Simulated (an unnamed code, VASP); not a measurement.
ZrBr in VASP and in the unnamed code

The input INCAR:

```
SYSTEM = ZrBr
PREC     = Accurate       ! precision mode
ENCUT    = 520            ! plane-wave cutoff, eV
EDIFF    = 1E-8           ! SCF threshold, eV
ISMEAR   = -1             ! smearing method
SIGMA    = 0.02           ! smearing width, eV
LREAL    = .False.        ! projectors in reciprocal space
LASPH    = .True.         ! aspherical terms in the spheres
NELM     = 60             ! most SCF steps
ALGO     = Normal         ! electronic algorithm
ISIF     = 2              ! what is computed and relaxed
LWAVE    = .False.        ! write WAVECAR
LCHARG   = .False.        ! write CHGCAR
GGA      = CA             ! functional
LEFG     = .True.       
NBANDS   = 27             ! bands
```

The input KPOINTS:

```
Automatic mesh
0
Gamma
  10 10 10
  0 0 0
```

The input POSCAR:

```
ZrBr
1.0
    1.7157954078      0.9906149406      9.1659872192
   -1.7157954078      0.9906149406      9.1659872192
    0.0000000000     -1.9812298811      9.1659872192
Zr Br
2 2
Direct
    0.2092000000      0.2092000000      0.2092000000
    0.7908000000      0.7908000000      0.7908000000
    0.3917000000      0.3917000000      0.3917000000
    0.6083000000      0.6083000000      0.6083000000
```

Input for the unnamed code:

```yaml
crystal:
  lattice:
    - [1.7157954078, 0.9906149406, 9.1659872192]
    - [-1.7157954078, 0.9906149406, 9.1659872192]
    - [0.0, -1.9812298811, 9.1659872192]
  atoms:
    - { symbol: Zr, position: [0.2092, 0.2092, 0.2092] }
    - { symbol: Zr, position: [0.7908, 0.7908, 0.7908] }
    - { symbol: Br, position: [0.3917, 0.3917, 0.3917] }
    - { symbol: Br, position: [0.6083, 0.6083, 0.6083] }
kpoints:
  mp_grid: { grid: [10, 10, 10] }
scf:
  occupations: { method: fermi_dirac, width: 0.02 }
hamiltonian:
  xc: lda
  pseudopotentials: { kind: paw }
output:
  forces: true
  stress: true
  eigenvalues: true
  efg: { contact_densities: true }
```

Change from the starting cell: volume scaled by 0.94, PAW files.

Alike in both runs: task electric field gradients; functional LDA; k mesh 10 × 10 × 10; occupations fermi-dirac, width 0.02 eV; no spin polarisation.

```csv
,VASP,unnamed code
version,VASP 6.6.1,unnamed code
potentials or method,"VASP PAW LDA potentials, release 64 (Zr_sv, Br)","PAW with the unnamed code's default frozen-core files, scalar-relativistic"
plane-wave cutoff (eV),520,420
valence electrons in the cell,38,38
```

The unnamed code gave:

- pressure (GPa): 2.0
- traceless stress, the component that is largest in VASP (GPa): 0.53
- rms of the force components (eV/Å): 0.280
- size of Vzz on the site where it differs most (V/Å²): 11.5

**Question.** Estimate VASP's values.

**Answer.** Pressure (GPa): 2.2; traceless stress, the component that is largest in VASP (GPa): 0.56; rms of the force components (eV/Å): 0.289; size of Vzz on the site where it differs most (V/Å²): 15.8.

LDA's correlation is that of Perdew and Zunger in VASP and of Perdew and Wang (1992) in the unnamed code. Atom by atom the forces differ by 0.011 eV/Å (rms over components).

Cost of the runs:

- unnamed code: 7.1 s of wall time on 1 thread of an Intel Xeon 6975P-C (Granite Rapids), started by `dft run input.yaml --threads 1 --pin off --max-ram 4096MiB --backend cpu --events-out ev --progress --plain --runs-dir out`.

Each run was timed once on a host shared with other jobs, which can slow it. A run may also have computed things that aren't shown. The unnamed code was a development build.
